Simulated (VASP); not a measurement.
# Ga3BAs4 (P-62m) in VASP: further runs

The runs below take Ga3BAs4 through single point, with PBE.

Everything below comes from runs of VASP 6.6.1. Logs are shortened: lines on timing, memory, paths and dates and some standing lists are left out, and cuts for length are marked.

## (1) The cell of the first run

The structure is hexagonal, space group P-62m (No. 189). Conventional cell: a = 4.716 Å, b = 4.716 Å, c = 8.101 Å, α = 90.00°, β = 90.00°, γ = 120.00°. Ga (site symmetry m2m) has 6 Ga at 2.72 to 2.73 Å and 4 As at 3.17 Å within 3.6 Å. Within 4.0 Å of B (site symmetry -62m) lie 12 As at 3.02 Å. As (site symmetry 3) has 4 As at 2.59 to 2.72 Å and 3 B at 3.02 Å and 3 Ga at 3.17 Å within 3.4 Å.

The cell was generated, and may not be a known phase.

## (2) Single point, PBE

Contents of INCAR:

```
SYSTEM = Ga3BAs4
  ALGO = Normal
  EDIFF = 1E-6
  ENCUT = 500
  GGA = PE
  GGA_COMPAT = .False.
  ISIF = 2
  ISMEAR = 0
  LASPH = .True.
  LCHARG = .True.
  LELF = .True.
  LREAL = .False.
  LVHAR = .True.
  LWAVE = .False.
  NBANDS = 41
  NELM = 120
  PREC = Accurate
  SIGMA = 0.2
```

Contents of KPOINTS:

```
k-points
0
Gamma
  4 4 2
  0 0 0
```

Contents of POSCAR:

```
Ga3BAs4
1.0
    4.7158326340      0.0000000000      0.0000000000
   -2.3579163170      4.0840308611      0.0000000000
    0.0000000000      0.0000000000      8.1013990294
Ga B As
3 1 4
Direct
    0.3340157811      0.0000000000      0.0000000000
    0.0000000000      0.3340157811      0.0000000000
    0.6659842189      0.6659842189      0.0000000000
    0.0000000000      0.0000000000      0.5000000000
    0.3333333333      0.6666666667      0.6600029931
    0.3333333333      0.6666666667      0.3399970069
    0.6666666667      0.3333333333      0.3399970069
    0.6666666667      0.3333333333      0.6600029931
```

Potentials or basis: VASP PAW PBE potentials, release 64 (Ga_d, B, As).

Run with:

```console
$ cat potpaw_PBE.64/Ga_d/POTCAR potpaw_PBE.64/B/POTCAR potpaw_PBE.64/As/POTCAR > POTCAR
$ mpirun -np 1 vasp_std > vasp.out
```

OUTCAR:

```text
SYSTEM = Ga3BAs4
   EDIFF = 1E-6
   ENCUT = 500
   GGA = PE
   ISIF = 2
   ISMEAR = 0
   LASPH = .True.
   LREAL = .False.
   NELM = 120
   PREC = Accurate

 ion  position               nearest neighbor table
   1  0.334  0.000  0.000-   2 2.72   3 2.72   3 2.72   2 2.72   2 2.73   3 2.73
   2  0.000  0.334  0.000-   3 2.72   3 2.72   1 2.72   1 2.72   1 2.73   3 2.73
   3  0.666  0.666  0.000-   2 2.72   2 2.72   1 2.72   1 2.72   1 2.73   2 2.73
   4  0.000  0.000  0.500-
   5  0.333  0.667  0.660-   6 2.59   8 2.72   8 2.72   8 2.72
   6  0.333  0.667  0.340-   5 2.59   7 2.72   7 2.72   7 2.72
   7  0.667  0.333  0.340-   8 2.59   6 2.72   6 2.72   6 2.72
   8  0.667  0.333  0.660-   7 2.59   5 2.72   5 2.72   5 2.72

  LATTYP: Found a hexagonal cell.
 ALAT       =     4.7158326340
 C/A-ratio  =     1.7179148749

  Lattice vectors:

 A1 = (   4.7158326340,   0.0000000000,   0.0000000000)
 A2 = (  -2.3579163170,   4.0840308611,   0.0000000000)
 A3 = (   0.0000000000,   0.0000000000,   8.1013990294)

Analysis of symmetry for initial positions (statically):
=====================================================================
 Subroutine PRICEL returns:
 Original cell was already a primitive cell.

 Routine SETGRP: Setting up the symmetry group for a
 hexagonal supercell.

 Subroutine GETGRP returns: Found 12 space group operations
 (whereof 12 operations were pure point group operations)
 out of a pool of 24 trial point group operations.

The static configuration has the point symmetry D_3h.

Analysis of symmetry for dynamics (positions and initial velocities):
=====================================================================
 Subroutine PRICEL returns:
 Original cell was already a primitive cell.

 Routine SETGRP: Setting up the symmetry group for a
 hexagonal supercell.

 Subroutine GETGRP returns: Found 12 space group operations
 (whereof 12 operations were pure point group operations)
 out of a pool of 24 trial point group operations.

The dynamic configuration has the point symmetry D_3h.

 Subroutine INISYM returns: Found 12 space group operations
 (whereof 12 operations are pure point group operations),
 and found     1 'primitive' translations

----------------------------------------------------------------------------------------

                                     Primitive cell

  volume of cell :     156.0298

  direct lattice vectors                    reciprocal lattice vectors
     4.715832634  0.000000000  0.000000000     0.212051631  0.122428066  0.000000000
    -2.357916317  4.084030861  0.000000000     0.000000000  0.244856132  0.000000000
     0.000000000  0.000000000  8.101399029     0.000000000  0.000000000  0.123435470

  length of vectors
     4.715832634  4.715832634  8.101399029     0.244856132  0.244856132  0.123435470

  position of ions in fractional coordinates (direct lattice)
     0.334015781  0.000000000  0.000000000
     0.000000000  0.334015781  0.000000000
     0.665984219  0.665984219  0.000000000
     0.000000000  0.000000000  0.500000000
     0.333333333  0.666666667  0.660002993
     0.333333333  0.666666667  0.339997007
     0.666666667  0.333333333  0.339997007
     0.666666667  0.333333333  0.660002993

  ion indices of the primitive-cell ions
   primitive index   ion index
                 1           1
                 2           2
                 3           3
                 4           4
                 5           5
                 6           6
                 7           7
                 8           8

----------------------------------------------------------------------------------------

 KPOINTS: k-points

Automatic generation of k-mesh.
 Grid dimensions read from file:
 generate k-points for:    4    4    2

 Generating k-lattice:

  Cartesian coordinates                     Fractional coordinates (reciprocal lattice)
     0.053012908  0.030607017  0.000000000     0.250000000  0.000000000  0.000000000
     0.000000000  0.061214033  0.000000000     0.000000000  0.250000000  0.000000000
     0.000000000  0.000000000  0.061717735     0.000000000  0.000000000  0.500000000

  Length of vectors
     0.061214033  0.061214033  0.061717735

  Shift w.r.t. Gamma in fractional coordinates (k-lattice)
     0.000000000  0.000000000  0.000000000

 Subroutine IBZKPT returns following result:
 ===========================================

 Found      8 irreducible k-points:

 Following reciprocal coordinates:
            Coordinates               Weight
  0.000000  0.000000  0.000000      1.000000
  0.250000  0.000000  0.000000      6.000000
  0.500000  0.000000  0.000000      3.000000
  0.250000  0.250000  0.000000      6.000000
  0.000000  0.000000  0.500000      1.000000
  0.250000  0.000000  0.500000      6.000000
  0.500000  0.000000  0.500000      3.000000
  0.250000  0.250000  0.500000      6.000000
   k-points           NKPTS =      8   k-points in BZ     NKDIM =      8   number of bands    NBANDS=     41
   number of dos      NEDOS =    301   number of ions     NIONS =      8
   total plane-waves  NPLWV =  77760
   dimension x,y,z NGX =    36 NGY =   36 NGZ =   60
   dimension x,y,z NGXF=    72 NGYF=   72 NGZF=  120
   ions per type =               3   1   4
   NGX,Y,Z   is equivalent  to a cutoff of  12.69, 12.69, 12.31 a.u.
   NGXF,Y,Z  is equivalent  to a cutoff of  25.38, 25.38, 24.62 a.u.
 SYSTEM =  Ga3BAs4
   PREC   = accura    normal or accurate (medium, high low for compatibility)
   ISTART =      0    job   : 0-new  1-cont  2-samecut
   ICHARG =      2    charge: 1-file 2-atom 10-const
   ISPIN  =      1    spin polarized calculation?
   LNONCOLLINEAR =      F non collinear calculations
   LSORBIT =      F    spin-orbit coupling
   LASPH  =      T    aspherical Exc in radial PAW
   ENCUT  =  500.0 eV  36.75 Ry    6.06 a.u.   8.60  8.60 14.77*2*pi/ulx,y,z
   NELM   =    120;   NELMIN=  2; NELMDL= -5     # of ELM steps
   EDIFF  = 0.1E-05   stopping-criterion for ELM
   LREAL  =      F    real-space projection
   EDIFFG = 0.1E-04   stopping-criterion for IOM
   NSW    =      0    number of steps for IOM
   IBRION =     -1    ionic relax: 0-MD 1-quasi-New 2-CG
   NFREE  =      0    steps in history (QN), initial steepest desc. (CG)
   ISIF   =      2    stress and relaxation
   ISYM   =      2    0-nonsym 1-usesym 2-fastsym
   POTIM  = 0.5000    time-step for ionic-motion
   TEBEG  =    0.0;   TEEND  =   0.0 temperature during run
   PSTRESS=    0.0 pullay stress
   NELECT =      62.0000    total number of electrons
   NUPDOWN=      -1.0000    fix difference up-down
   EMIN   =  10.00;   EMAX   =-10.00  energy-range for DOS
   EFERMI =   0.00;   METHOD = LEGACY
   ISMEAR =     0;   SIGMA  =   0.20  broadening in eV -4-tet -1-fermi 0-gaus
   EFERMI_NEDOS =   21; number of points for ismear=-14 and -15
   IALGO  =     38    algorithm
   IMIX   =      4    mixing-type and parameters
     AMIX     =   0.40;   BMIX     =  1.00
     AMIX_MAG =   1.60;   BMIX_MAG =  1.00
  volume/ion in A,a.u.               =      19.50       131.62
  Fermi-wavevector in a.u.,A,eV,Ry     =   1.203565  2.274408 19.708977  1.448569
  Thomas-Fermi vector in A             =   2.339315
   LORBIT       =      0    0 simple, 1 ext, 2 COOP (PROOUT), +10 PAW based schemes
   GGA     = PE    functional components
   LHFCALC =     F    Hartree Fock is set to
   AEXX    =    0.0000 exact exchange contribution
   IVDW    =     0    specifies the selected vdW correction
   LEPSILON=     F    determine dielectric tensor
   LRPA    =     F    only Hartree local field effects (RPA)
 non-spin polarized calculation
 Gauss-broadening in eV      SIGMA  =   0.20
  energy-cutoff  :      500.00
  volume of cell :      156.03
 maximum number of plane-waves:      4002
 NGX is ok and might be reduce to    36

 number of electron      62.0000040 magnetization

 Free energy of the ion-electron system (eV)
  ---------------------------------------------------
  ext. energy  EPLUGINS =         0.00000000
  ---------------------------------------------------
  free energy    TOTEN  =       -29.13382030 eV

  energy without entropy =      -29.06454759  energy(sigma->0) =      -29.09918394

 E-fermi :   5.1351     XC(G=0): -10.3414

 val. band max:        5.1031419163   @ k =   0.0000   0.0000   0.5000
 cond. band min:       5.3684984239   @ k =   0.5000   0.0000   0.0000
 fundamental gap:      0.2653565076
 Fermi energy:         5.1351027107

 k-point     1 :       0.0000    0.0000    0.0000
  band No.  band energies     occupation
      1     -10.0966      2.00000
      2      -9.9081      2.00000
      3      -9.9081      2.00000
      4      -9.8907      2.00000
      5      -9.8788      2.00000
      6      -9.8788      2.00000
[... 33 lines left out ...]
     40       8.9110      0.00000
     41      10.0337      0.00000

 k-point     2 :       0.2500    0.0000    0.0000
  band No.  band energies     occupation
      1     -10.0365      2.00000
      2     -10.0357      2.00000
      3      -9.9464      2.00000
      4      -9.9373      2.00000
      5      -9.9323      2.00000
      6      -9.9182      2.00000
[... 33 lines left out ...]
     40       8.4890      0.00000
     41       9.4845      0.00000

 k-point     3 :       0.5000    0.0000    0.0000
  band No.  band energies     occupation
      1     -10.1513      2.00000
      2      -9.9715      2.00000
      3      -9.9687      2.00000
      4      -9.9667      2.00000
      5      -9.9339      2.00000
      6      -9.9294      2.00000
[... 171 lines left out ...]
      2      -9.9720      2.00000
      3      -9.9687      2.00000
      4      -9.9667      2.00000
      5      -9.9331      2.00000
      6      -9.9292      2.00000
[... 33 lines left out ...]
     40       8.9075      0.00000
     41       8.9798      0.00000

 k-point     8 :       0.2500    0.2500    0.5000
  band No.  band energies     occupation
      1     -10.0922      2.00000
      2     -10.0895      2.00000
      3     -10.0527      2.00000
      4      -9.9375      2.00000
      5      -9.9277      2.00000
      6      -9.8617      2.00000
[... 33 lines left out ...]
     40       8.7516      0.00000
     41       8.9313      0.00000

------------------------ aborting loop because EDIFF is reached ----------------------------------------

  FORCE on cell =-STRESS in cart. coord.  units (eV):
  Direction    XX          YY          ZZ          XY          YZ          ZX
  --------------------------------------------------------------------------------------
  -------------------------------------------------------------------------------------
  Total        0.1945505      0.1945505      0.3915105     -0.0000000      0.0000000     -0.0000000
  in kB        1.9977245      1.9977245      4.0201900     -0.0000000      0.0000000     -0.0000000
  external PRESSURE =       2.6718796 kB  Pullay stress =       0.0000000 kB

 VOLUME and BASIS-vectors are now :
 -----------------------------------------------------------------------------
  energy-cutoff  :      500.00
  volume of cell :      156.03
      direct lattice vectors                 reciprocal lattice vectors
     4.715832634  0.000000000  0.000000000     0.212051631  0.122428066  0.000000000
    -2.357916317  4.084030861  0.000000000     0.000000000  0.244856132  0.000000000
     0.000000000  0.000000000  8.101399029     0.000000000  0.000000000  0.123435470

 POSITION                                       TOTAL-FORCE (eV/Angst)
 -----------------------------------------------------------------------------------
      1.57516      0.00000      0.00000        -0.024522     -0.000000      0.000000
     -0.78758      1.36413      0.00000         0.012261     -0.021236     -0.000000
      1.57034      2.71990      0.00000         0.012261      0.021236      0.000000
      0.00000      0.00000      4.05070         0.000000     -0.000000      0.000000
     -0.00000      2.72269      5.34695         0.000000     -0.000000      0.021929
     -0.00000      2.72269      2.75445         0.000000     -0.000000     -0.021929
      2.35792      1.36134      2.75445         0.000000     -0.000000     -0.021929
      2.35792      1.36134      5.34695         0.000000     -0.000000      0.021929
 -----------------------------------------------------------------------------------
    total drift:                               -0.000000     -0.000000     -0.000000

  FREE ENERGIE OF THE ION-ELECTRON SYSTEM (eV)
  ---------------------------------------------------
  free  energy   TOTEN  =       -29.1338202978 eV

  energy  without entropy=      -29.0645475908  energy(sigma->0) =      -29.09918394
```

Wall time 90 s (1 thread of Intel Xeon 8481C, shared host); peak memory 0.27 GiB.

What came out:

| Item | Value |
| --- | --- |
| Free energy | -29.1338 eV |
| Pressure | 0.3 GPa |
| Largest force | 0.025 eV/Å |
| Band gap on the k mesh | zero (bands 31 and 32 overlap by 1.64 eV) |

Forces in eV/Å, atoms in the order of the input:
```
Ga  -0.025  0.000  0.000
Ga   0.012 -0.021  0.000
Ga   0.012  0.021  0.000
B    0.000  0.000  0.000
As   0.000  0.000  0.022
As   0.000  0.000 -0.022
As   0.000  0.000 -0.022
As   0.000  0.000  0.022
```

Stress tensor (GPa, compression positive):
```
0.20 0.00 0.00
0.00 0.20 0.00
0.00 0.00 0.40
```

Caveat: the k points lie up to 0.39 Å⁻¹ apart, too coarse for converged energies and pressures of a metal.

## (3) Single point, PBE

This run uses another cell than the first one, of 24.40 Å³/atom.

Contents of INCAR:

```
SYSTEM = Ga3BAs4
ALGO = Normal ; EDIFF = 1E-6
ENCUT = 500 ; GGA = PE
GGA_COMPAT = .False. ; ISIF = 2
ISMEAR = 0 ; LASPH = .True.
LCHARG = .False. ; LREAL = .False.
LWAVE = .False. ; NBANDS = 41
NELM = 120 ; PREC = Accurate
SIGMA = 0.2
```

Contents of KPOINTS:

```
k-points
0
Gamma
  3 3 3
  0 0 0
```

Contents of POSCAR:

```
Ga3BAs4
1.0
    7.7185681978      0.0000000036      0.0000000000
   -3.8592841020      6.6844761384      0.0000000000
    0.0000000000      0.0000000000      3.7829550773
Ga B As
3 1 4
Direct
    0.2908352188      0.0000000000      0.5000000000
    0.0000000000      0.2908352188      0.5000000000
    0.7091647812      0.7091647812      0.5000000000
    0.0000000000      0.0000000000      0.5000000000
    0.6124128358      0.0000000000      0.5000000000
    0.0000000000      0.6124128358      0.5000000000
    0.3875871642      0.3875871642      0.5000000000
    0.0000000000      0.0000000000      0.0000000000
```

Potentials or basis: VASP PAW PBE potentials, release 64 (Ga_d, B, As).

Run with:

```console
$ cat potpaw_PBE.64/Ga_d/POTCAR potpaw_PBE.64/B/POTCAR potpaw_PBE.64/As/POTCAR > POTCAR
$ mpirun -np 1 vasp_std > vasp.out
```

It took 48 s on 1 thread of Intel Xeon 8481C, shared host; peak memory 0.29 GiB.

The run converged. Its results:

```yaml
Free_energy: -29.5811 eV
Pressure: 0.1 GPa
Largest_force: 0.012 eV/Å
Band_gap_on_the_k_mesh: zero (bands 31 and 32 overlap by 1.57 eV)
```

Forces on the atoms (eV/Å):
```
Ga   0.012  0.000  0.000
Ga  -0.006  0.010  0.000
Ga  -0.006 -0.010  0.000
B    0.000  0.000  0.000
As   0.004  0.000  0.000
As  -0.002  0.003  0.000
As  -0.002 -0.003  0.000
As   0.000  0.000  0.000
```

Stress tensor (GPa, compression positive):
```
-0.04  0.00  0.00
 0.00 -0.04  0.00
 0.00  0.00  0.42
```

Levels at points of the mesh, in eV from the Fermi level:
```
           k point  band 28  band 29  band 30  band 31  band 32  band 33
(0.00, 0.00, 0.00)    -1.44    -1.44     0.12     0.40     1.09     1.09
```

Caveat: the k points lie up to 0.55 Å⁻¹ apart, too coarse for converged energies and pressures of a metal.

The gap in the log of VASP goes by the Fermi energy; the results here count the filled bands.